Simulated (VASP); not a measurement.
# LiF (C222) in VASP: a series of runs, part 2 of 2

VASP 6.6.1. The steps go on from the part before.

### Step 3. Relaxation of cell and atoms, PBE

INCAR reads:

```
SYSTEM = LiF
  ALGO = Normal
  EDIFF = 1E-7
  EDIFFG = -0.04
  ENCUT = 600
  GGA = PE
  IBRION = 2
  ISIF = 3
  ISMEAR = 0
  LASPH = .TRUE.
  LCHARG = .FALSE.
  LREAL = .FALSE.
  LWAVE = .FALSE.
  NELM = 100
  NSW = 90
  PREC = Accurate
  SIGMA = 0.1
```

KPOINTS reads:

```
k-points
0
G
  6 6 4
  0 0 0
```

POSCAR reads:

```
LiF
1.0
    1.3806627900     -2.3913737500      0.0000000000
    1.3806627900      2.3913737500      0.0000000000
    0.0000000000      0.0000000000      6.5490040700
Li F
3 3
Direct
    0.0000000000      0.5000000000      0.3333336300
    0.5000000000      0.0000000000      0.6666663700
    0.5000000000      0.5000000000      0.0000000000
    0.5000000000      0.0000000000      0.1666663700
    0.0000000000      0.5000000000      0.8333336300
    0.0000000000      0.0000000000      0.5000000000
```

Potentials or basis: VASP PAW PBE potentials, release 64 (Li_sv, F).

On the command line:

```
$ cat potpaw_PBE.64/Li_sv/POTCAR potpaw_PBE.64/F/POTCAR > POTCAR
$ mpirun -np 1 vasp_std > vasp.out
```

OUTCAR:

```text
SYSTEM = LiF
   EDIFF = 1E-7
   EDIFFG = -0.04
   ENCUT = 600
   GGA = PE
   IBRION = 2
   ISIF = 3
   ISMEAR = 0
   LASPH = .TRUE.
   LREAL = .FALSE.
   NELM = 100
   NSW = 90
   PREC = Accurate

 ion  position               nearest neighbor table
   1  0.000  0.500  0.333-   6 1.76   6 1.76   4 1.76   4 1.76   2 2.58   2 2.58   3 2.58   3 2.58

   2  0.500  0.000  0.667-   6 1.76   6 1.76   5 1.76   5 1.76   1 2.58   1 2.58   3 2.58   3 2.58

   3  0.500  0.500  0.000-   4 1.76   5 1.76   4 1.76   5 1.76   2 2.58   1 2.58   1 2.58   2 2.58

   4  0.500  0.000  0.167-   3 1.76   3 1.76   1 1.76   1 1.76
   5  0.000  0.500  0.833-   3 1.76   3 1.76   2 1.76   2 1.76
   6  0.000  0.000  0.500-   1 1.76   2 1.76   1 1.76   2 1.76

  LATTYP: Found a hexagonal cell.
 ALAT       =     2.7613218124
 C/A-ratio  =     2.3716917168

  Lattice vectors:

 A1 = (   1.3806627900,  -2.3913737500,   0.0000000000)
 A2 = (   1.3806627900,   2.3913737500,   0.0000000000)
 A3 = (   0.0000000000,   0.0000000000,   6.5490040700)

Analysis of symmetry for initial positions (statically):
=====================================================================
 Subroutine PRICEL returns:
 Original cell was already a primitive cell.

 Routine SETGRP: Setting up the symmetry group for a
 hexagonal supercell.

 Subroutine GETGRP returns: Found  4 space group operations
 (whereof  4 operations were pure point group operations)
 out of a pool of 24 trial point group operations.

The static configuration has the point symmetry D_2 .

Analysis of symmetry for dynamics (positions and initial velocities):
=====================================================================
 Subroutine PRICEL returns:
 Original cell was already a primitive cell.

 Routine SETGRP: Setting up the symmetry group for a
 hexagonal supercell.

 Subroutine GETGRP returns: Found  4 space group operations
 (whereof  4 operations were pure point group operations)
 out of a pool of 24 trial point group operations.

The dynamic configuration has the point symmetry D_2 .

 Subroutine INISYM returns: Found  4 space group operations
 (whereof  4 operations are pure point group operations),
 and found     1 'primitive' translations

[... 109 lines left out ...]
   ISYM   =      2    0-nonsym 1-usesym 2-fastsym
   POTIM  = 0.5000    time-step for ionic-motion
   TEBEG  =    0.0;   TEEND  =   0.0 temperature during run
   PSTRESS=    0.0 pullay stress
   NELECT =      30.0000    total number of electrons
   NUPDOWN=      -1.0000    fix difference up-down
   EMIN   =  10.00;   EMAX   =-10.00  energy-range for DOS
   EFERMI =   0.00;   METHOD = LEGACY
   ISMEAR =     0;   SIGMA  =   0.10  broadening in eV -4-tet -1-fermi 0-gaus
   EFERMI_NEDOS =   21; number of points for ismear=-14 and -15
   IALGO  =     38    algorithm
   IMIX   =      4    mixing-type and parameters
     AMIX     =   0.40;   BMIX     =  1.00
     AMIX_MAG =   1.60;   BMIX_MAG =  1.00
  volume/ion in A,a.u.               =       7.21        48.64
  Fermi-wavevector in a.u.,A,eV,Ry     =   1.449223  2.738634 28.575589  2.100247
  Thomas-Fermi vector in A             =   2.566974
   LORBIT       =      0    0 simple, 1 ext, 2 COOP (PROOUT), +10 PAW based schemes
   GGA     = PE    functional components
   LHFCALC =     F    Hartree Fock is set to
   AEXX    =    0.0000 exact exchange contribution
   IVDW    =     0    specifies the selected vdW correction
   LEPSILON=     F    determine dielectric tensor
   LRPA    =     F    only Hartree local field effects (RPA)
 conjugate gradient relaxation of ions
 non-spin polarized calculation
 Gauss-broadening in eV      SIGMA  =   0.10
  energy-cutoff  :      600.00
  volume of cell :       43.25
 maximum number of plane-waves:      1478
 NGX is ok and might be reduce to    24

--------------------------------------- Ionic step        1  -------------------------------------------

 number of electron      29.9999997 magnetization

 Free energy of the ion-electron system (eV)
  ---------------------------------------------------
  ext. energy  EPLUGINS =         0.00000000
  ---------------------------------------------------
  free energy    TOTEN  =       -27.62648290 eV

  energy without entropy =      -27.62648290  energy(sigma->0) =      -27.62648290

 E-fermi :   0.4513     XC(G=0): -10.4857

 val. band max:       -0.1256387011   @ k =   0.0000   0.0000   0.5000
 cond. band min:       9.6092700866   @ k =   0.0000   0.0000   0.0000
 fundamental gap:      9.7349087877
 Fermi energy:         0.4513056268

 k-point     1 :       0.0000    0.0000    0.0000
  band No.  band energies     occupation
      1     -40.7644      2.00000
      2     -40.6646      2.00000
      3     -40.6559      2.00000
      4     -20.5406      2.00000
      5     -20.1980      2.00000
      6     -20.1917      2.00000
[... 638 lines left out ...]
--------------------------------------- Ionic step        4  -------------------------------------------

 number of electron      30.0000021 magnetization

 Free energy of the ion-electron system (eV)
  ---------------------------------------------------
  ext. energy  EPLUGINS =         0.00000000
  ---------------------------------------------------
  free energy    TOTEN  =       -28.52234115 eV

  energy without entropy =      -28.52234115  energy(sigma->0) =      -28.52234115

 E-fermi :  -1.1434     XC(G=0):  -9.2771

 val. band max:       -1.6503342737   @ k =   0.0000   0.0000   0.5000
 cond. band min:       6.1610042957   @ k =   0.0000   0.0000   0.0000
 fundamental gap:      7.8113385695
 Fermi energy:        -1.1434073581

 k-point     1 :       0.0000    0.0000    0.0000
  band No.  band energies     occupation
      1     -42.7889      2.00000
      2     -42.7584      2.00000
      3     -42.7521      2.00000
      4     -21.4503      2.00000
      5     -21.2447      2.00000
      6     -21.2391      2.00000
[... 552 lines left out ...]
  FREE ENERGIE OF THE ION-ELECTRON SYSTEM (eV)
  ---------------------------------------------------
  free  energy   TOTEN  =       -28.5223411549 eV

  energy  without entropy=      -28.5223411549  energy(sigma->0) =      -28.52234115

 reached required accuracy - stopping structural energy minimisation
```

It took 1.8 min on 1 thread of Intel Xeon Platinum 8259CL at 2.50GHz (Skylake/Cascade Lake), shared host; peak memory 0.18 GiB.

What came out:

| Property | Result |
| --- | --- |
| Free energy | -28.5223 eV |
| Relaxed volume | 9.28 Å³/atom |
| Relaxed cell | a = 2.967 Å, b = 2.967 Å, c = 7.305 Å, α = 90.00°, β = 90.00°, γ = 120.02° |
| Space group after relaxing (to 0.1 Å) | C222 (No. 21) |
| Energy gained by relaxing | 149.3 meV/atom |
| Ionic steps | 4 |
| Pressure after relaxing | 0.0 GPa |
| Band gap on the k mesh | 7.81 eV (least direct gap 7.84 eV) |

Step by step:
```
step  energy change (eV)  largest force (eV/Å)  pressure (GPa)  volume (Å³)
   1              0.0000                0.0004           26.97        43.25
   2             -0.8078                0.0014            6.34        51.28
   3             -0.8916                0.0015            1.22        54.70
   4             -0.8959                0.0015           -0.01        55.66
```

Final structure:
```xyz
6
Lattice="1.4827 -2.5695 0.0000 1.4827 2.5695 0.0000 0.0000 0.0000 7.3054" Properties=species:S:1:pos:R:3 pbc="T T T"
Li    0.7414    1.2847    2.4352
Li    2.2241    1.2847    4.8702
Li    1.4827    0.0000    0.0000
F     0.7414   -1.2847    1.2176
F     2.2241   -1.2847    6.0878
F     1.4827   -2.5695    3.6527
```

Levels at points of the mesh, in eV from the valence-band top:
```tsv
k point	band 12	band 13	band 14	band 15	band 16	band 17	band 18	band 19
(0.00, 0.00, 0.00)	-0.25	-0.15	-0.08	-0.03	7.81	9.78	9.79	15.53
(0.50, 0.00, 0.00)	-0.90	-0.74	-0.47	-0.33	10.74	11.01	12.97	14.10
(0.50, 0.50, 0.00)	-0.83	-0.78	-0.42	-0.22	10.23	12.13	12.56	13.90
(0.00, 0.00, 0.50)	-0.37	-0.21	-0.08	0.00	8.51	8.53	10.34	14.66
(0.50, 0.00, 0.50)	-0.72	-0.65	-0.45	-0.33	10.68	11.02	13.05	14.29
(0.50, 0.50, 0.50)	-0.67	-0.60	-0.48	-0.37	10.23	12.11	12.59	13.76
```

Caveat: the k points lie up to 0.41 Å⁻¹ apart in the final cell; the cutoff is under 1.25 times the usual one of these potentials, so pressure, stress and relaxed cells hold a basis-set (Pulay) error; the volume moved by over 15 % at a fixed basis, so the end points are rough. A k mesh can miss the band edges.

### Step 4. Single point, PBE

INCAR reads:

```
  PREC = Accurate
  ENCUT = 520
  EDIFF = 1E-6
  ISMEAR = 0
  SIGMA = 0.02
  LREAL = F
  LASPH = T
  NELM = 80
  ALGO = Normal
  ISIF = 2
  LWAVE = F
  LCHARG = T
  GGA = PE
  LELF = T
  LVHAR = T
  NBANDS = 24
```

KPOINTS reads:

```
regular mesh
0
Gamma
  10 10 4
```

POSCAR reads:

```
LiF
1.0
    1.4804719826     -2.5679745350      0.0000000000
    1.4804719826      2.5679745350      0.0000000000
    0.0000000000      0.0000000000      7.3630485067
Li F
3 3
Direct
    0.0000000000      0.5000000000      0.3333712407
    0.5000000000      0.0000000000      0.6666287593
    0.5000000000      0.5000000000      0.0000000000
    0.5000000000      0.0000000000      0.1666529372
    0.0000000000      0.5000000000      0.8333470628
    0.0000000000      0.0000000000      0.5000000000
```

Potentials or basis: VASP PAW PBE potentials, release 64 (Li_sv, F).

On the command line:

```
$ cat potpaw_PBE.64/Li_sv/POTCAR potpaw_PBE.64/F/POTCAR > POTCAR
$ mpirun -np 1 vasp_std > vasp.out
```

OUTCAR:

```text
PREC = Accurate
   ENCUT = 520
   EDIFF = 1E-6
   ISMEAR = 0
   LREAL = F
   LASPH = T
   NELM = 80
   ISIF = 2
   GGA = PE

 ion  position               nearest neighbor table
   1  0.000  0.500  0.333-   4 1.92   4 1.92   6 1.92   6 1.92
   2  0.500  0.000  0.667-   5 1.92   5 1.92   6 1.92   6 1.92
   3  0.500  0.500  0.000-   4 1.92   5 1.92   4 1.92   5 1.92
   4  0.500  0.000  0.167-   1 1.92   1 1.92   3 1.92   3 1.92
   5  0.000  0.500  0.833-   2 1.92   2 1.92   3 1.92   3 1.92
   6  0.000  0.000  0.500-   1 1.92   2 1.92   1 1.92   2 1.92

  LATTYP: Found a base centered orthorhombic cell.
 ALAT       =     2.9609439652
 B/A-ratio  =     1.7345647639
 C/A-ratio  =     2.4867233535

  Lattice vectors:

 A1 = (   1.4804719826,  -2.5679745350,   0.0000000000)
 A2 = (   1.4804719826,   2.5679745350,   0.0000000000)
 A3 = (   0.0000000000,   0.0000000000,   7.3630485067)

Analysis of symmetry for initial positions (statically):
=====================================================================
 Subroutine PRICEL returns:
 Original cell was already a primitive cell.

 Routine SETGRP: Setting up the symmetry group for a
 base centered orthorhombic supercell.

 Subroutine GETGRP returns: Found  4 space group operations
 (whereof  4 operations were pure point group operations)
 out of a pool of  8 trial point group operations.

The static configuration has the point symmetry D_2 .

Analysis of symmetry for dynamics (positions and initial velocities):
=====================================================================
 Subroutine PRICEL returns:
 Original cell was already a primitive cell.

 Routine SETGRP: Setting up the symmetry group for a
 base centered orthorhombic supercell.

 Subroutine GETGRP returns: Found  4 space group operations
 (whereof  4 operations were pure point group operations)
 out of a pool of  8 trial point group operations.

The dynamic configuration has the point symmetry D_2 .

[... 122 lines left out ...]
   EFERMI_NEDOS =   21; number of points for ismear=-14 and -15
   IALGO  =     38    algorithm
   IMIX   =      4    mixing-type and parameters
     AMIX     =   0.40;   BMIX     =  1.00
     AMIX_MAG =   1.60;   BMIX_MAG =  1.00
  volume/ion in A,a.u.               =       9.33        62.97
  Fermi-wavevector in a.u.,A,eV,Ry     =   1.329706  2.512781 24.056718  1.768119
  Thomas-Fermi vector in A             =   2.458848
   LORBIT       =      0    0 simple, 1 ext, 2 COOP (PROOUT), +10 PAW based schemes
   GGA     = PE    functional components
   LHFCALC =     F    Hartree Fock is set to
   AEXX    =    0.0000 exact exchange contribution
   IVDW    =     0    specifies the selected vdW correction
   LEPSILON=     F    determine dielectric tensor
   LRPA    =     F    only Hartree local field effects (RPA)
 non-spin polarized calculation
 Gauss-broadening in eV      SIGMA  =   0.02
  energy-cutoff  :      520.00
  volume of cell :       55.99
 maximum number of plane-waves:      1545
 NGX is ok and might be reduce to    24

 number of electron      30.0000030 magnetization

 Free energy of the ion-electron system (eV)
  ---------------------------------------------------
  ext. energy  EPLUGINS =         0.00000000
  ---------------------------------------------------
  free energy    TOTEN  =       -28.56120127 eV

  energy without entropy =      -28.56120127  energy(sigma->0) =      -28.56120127

 E-fermi :  -1.5739     XC(G=0):  -9.2525

 val. band max:       -1.6664716955   @ k =   0.0000   0.0000   0.5000
 cond. band min:       6.0905563140   @ k =   0.0000   0.0000   0.0000
 fundamental gap:      7.7570280094
 Fermi energy:        -1.5739380145

 k-point     1 :       0.0000    0.0000    0.0000
  band No.  band energies     occupation
      1     -42.8362      2.00000
      2     -42.8072      2.00000
      3     -42.8013      2.00000
      4     -21.4660      2.00000
      5     -21.2682      2.00000
      6     -21.2649      2.00000
[... 637 lines left out ...]
     23      15.5390      0.00000
     24      16.5701      0.00000

 [... further k-points ...]
[... 5 lines left out ...]
  --------------------------------------------------------------------------------------
  -------------------------------------------------------------------------------------
  Total       -0.1042131     -0.1036331     -0.0797816      0.0000000      0.0000000      0.0000000
  in kB       -2.9823215     -2.9657230     -2.2831520      0.0000000      0.0000000      0.0000000
  external PRESSURE =      -2.7437321 kB  Pullay stress =       0.0000000 kB

 VOLUME and BASIS-vectors are now :
 -----------------------------------------------------------------------------
  energy-cutoff  :      520.00
  volume of cell :       55.99
      direct lattice vectors                 reciprocal lattice vectors
     1.480471983 -2.567974535  0.000000000     0.337730133 -0.194705981  0.000000000
     1.480471983  2.567974535  0.000000000     0.337730133  0.194705981  0.000000000
     0.000000000  0.000000000  7.363048507     0.000000000  0.000000000  0.135813311

 POSITION                                       TOTAL-FORCE (eV/Angst)
 -----------------------------------------------------------------------------------
      0.74024      1.28399      2.45463         0.000000      0.000000      0.000583
      0.74024     -1.28399      4.90842         0.000000      0.000000     -0.000583
      1.48047      0.00000      0.00000        -0.000000      0.000000      0.000000
      0.74024     -1.28399      1.22707        -0.000000      0.000000     -0.000252
      0.74024      1.28399      6.13597        -0.000000      0.000000      0.000252
      0.00000      0.00000      3.68152        -0.000000      0.000000      0.000000
 -----------------------------------------------------------------------------------
    total drift:                                0.000000      0.000001      0.000000

  FREE ENERGIE OF THE ION-ELECTRON SYSTEM (eV)
  ---------------------------------------------------
  free  energy   TOTEN  =       -28.5612012692 eV

  energy  without entropy=      -28.5612012692  energy(sigma->0) =      -28.56120127
```

OSZICAR:

```text
N       E                     dE             d eps       ncg     rms          rms(c)
DAV:   1     0.213541307673E+03    0.21354E+03   -0.15861E+04  4464   0.137E+03
DAV:   2    -0.108451601845E+02   -0.22439E+03   -0.21645E+03  5304   0.354E+02
DAV:   3    -0.295146391875E+02   -0.18669E+02   -0.18504E+02  7888   0.793E+01
DAV:   4    -0.303708380028E+02   -0.85620E+00   -0.85570E+00  5368   0.155E+01
DAV:   5    -0.303801917366E+02   -0.93537E-02   -0.93533E-02  6448   0.174E+00    0.846E+00
DAV:   6    -0.284859393019E+02    0.18943E+01   -0.62440E+00  4848   0.160E+01    0.264E+00
DAV:   7    -0.285214308072E+02   -0.35492E-01   -0.22371E-01  5848   0.273E+00    0.175E+00
DAV:   8    -0.285612731529E+02   -0.39842E-01   -0.93009E-02  5416   0.256E+00    0.402E-01
DAV:   9    -0.285602222231E+02    0.10509E-02   -0.15248E-02  6440   0.859E-01    0.125E-01
DAV:  10    -0.285612082164E+02   -0.98599E-03   -0.17277E-03  4744   0.273E-01    0.518E-02
DAV:  11    -0.285612006491E+02    0.75672E-05   -0.92587E-05  6416   0.760E-02    0.783E-03
DAV:  12    -0.285612012692E+02   -0.62010E-06   -0.46616E-06  5464   0.163E-02
   1 F= -.28561201E+02 E0= -.28561201E+02  d E =-.142768E-13
```

stdout:

```text
POSCAR found type information on POSCAR LiF
 POSCAR found :  2 types and       6 ions
 scaLAPACK will be used
 LDA part: xc-table for (Slater+PW92), standard interpolation
 POSCAR, INCAR and KPOINTS ok, starting setup
 FFT: planning ... GRIDC
 FFT: planning ... GRID_SOFT
 FFT: planning ... GRID
 WAVECAR not read
 entering main loop
```

It took 92 s on 1 thread of Intel Xeon Platinum 8259CL at 2.50GHz (Skylake/Cascade Lake), shared host; peak memory 0.22 GiB.

What came out:

```yaml
Free_energy: -28.5612 eV
Band_gap_on_the_k_mesh: 7.76 eV (least direct gap 7.79 eV)
```

Caveat: the cutoff is under 1.25 times the usual one of these potentials, so pressure, stress and relaxed cells hold a basis-set (Pulay) error.

### Step 5. Summary

| task | cell | k mesh | cutoff (eV) | smearing | gap on the mesh (eV) |
| --- | --- | --- | --- | --- | --- |
| single point | a = 2.961, b = 2.964, c = 14.726 Å, angles 90.0, 90.0, 120.0°, 12 atoms, atomic positions A | 6 × 6 × 1 | 520 | gaussian 0.1 eV | 7.76 |
| relaxation of cell and atoms | relaxed from a = 2.761, b = 2.761, c = 6.549 Å, angles 90.0, 90.0, 120.0°, 6 atoms, atomic positions B | 6 × 6 × 4 | 600 | gaussian 0.1 eV | 7.81 |
| single point | a = 2.964, b = 2.964, c = 7.363 Å, angles 90.0, 90.0, 120.1°, 6 atoms, atomic positions B | 10 × 10 × 4 | 520 | gaussian 0.02 eV | 7.76 |

Alike in all rows: level PBE; potentials or basis VASP PAW PBE potentials, release 64 (Li_sv, F); no spin polarisation.

Caveats: some runs use coarse meshes; the cutoff is under 1.25 times the usual one of these potentials, so pressure, stress and relaxed cells hold a basis-set (Pulay) error; the volume moved by over 15 % at a fixed basis, so the end points are rough (at least some runs).

Absolute energies hang on the potentials; compare differences alone.
